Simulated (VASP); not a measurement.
**Hf3N4: single point with PBE**

Hf3N4:

```
CELL_PARAMETERS angstrom
-2.22909 2.22909 4.51636
2.22909 -2.22909 4.51636
2.22909 2.22909 -4.51636
ATOMIC_POSITIONS crystal
Hf 0.25000 0.75000 0.50000
Hf 0.50000 0.50000 0.00000
Hf 0.75000 0.25000 0.50000
N 0.00000 0.50000 0.50000
N 0.26334 0.26334 0.00000
N 0.50000 0.00000 0.50000
N 0.73666 0.73666 0.00000
```

- Program: VASP 6.6.1
- Task: single point
- Functional: PBE
- Potentials or basis: VASP PAW PBE potentials, release 64 (Hf_pv, N)
- Cutoff: 600 eV
- k mesh: 12 × 12 × 12, shifted
- Occupations: gaussian, width 0.1 eV
- Spin: no spin polarisation
- Dipole correction: no
- Further INCAR settings: ALGO = Normal; EDIFF = 1e-06; NBANDS = 34

```
Pressure               : -1.9 GPa
Largest force          : 0.074 eV/Å
Band gap on the k mesh : zero (bands 25 and 26 overlap by 1.09 eV)
```

Forces on the atoms (eV/Å):
```
Hf   0.000  0.000  0.000
Hf   0.000  0.000  0.000
Hf   0.000  0.000  0.000
N    0.000  0.000  0.000
N    0.000  0.000  0.074
N    0.000  0.000  0.000
N    0.000  0.000 -0.074
```

Stress tensor (GPa, compression positive):
```
-1.96  0.00  0.00
 0.00 -1.96  0.00
 0.00  0.00 -1.76
```

Levels at points of the mesh, in eV from the Fermi level:
| k point | band 22 | band 23 | band 24 | band 25 | band 26 | band 27 | band 28 | band 29 |
| --- | --- | --- | --- | --- | --- | --- | --- | --- |
| (0.04, 0.04, 0.04) | -1.84 | -0.75 | -0.56 | -0.23 | -0.12 | 2.44 | 2.45 | 3.45 |

Wall time 16 min on 1 thread of Oxide Virtual Turin-like Processor, with other jobs on the host, peak memory 0.62 GiB.

Caveat: spin-orbit coupling is left out, which moves the levels of the heavy elements.
